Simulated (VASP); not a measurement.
# Os: single point with r2SCAN

Crystal: Os.

```
Os
1.0
     0.00000    1.94500    1.94500
     1.94500    0.00000    1.94500
     1.94500    1.94500    0.00000
Os
1
Direct
  0.00000 0.00000 0.00000
```

This isn't the form of Os at room conditions, which is hcp.

| Property | Result |
| --- | --- |
| Program | VASP 6.6.1 |
| Task | single point |
| Functional | r2SCAN |
| Potentials or basis | VASP PAW PBE potentials, release 64 (Os) |
| Cutoff | 660 eV |
| k mesh | 11 × 11 × 11 |
| Occupations | gaussian, width 0.05 eV |
| Spin | no spin polarisation |

* Pressure: -16.2 GPa
* Band gap on the k mesh: zero (bands 4 and 5 overlap by 3.77 eV)

Levels at points of the mesh, in eV from the Fermi level:
| k point | band 2 | band 3 | band 4 | band 5 | band 6 | band 7 |
| --- | --- | --- | --- | --- | --- | --- |
| (0.00, 0.00, 0.00) | -2.78 | -2.78 | -2.78 | 0.14 | 0.14 | 15.10 |

It took 37 s on 1 thread of AMD EPYC 7R13 Processor (Zen 3), with other jobs on the host, peak memory 0.13 GiB.

Caveat: the cell stands under tension; the PAW data sets were made with another functional, which shifts forces and pressure a little; spin-orbit coupling is left out, which moves the levels of the heavy elements.
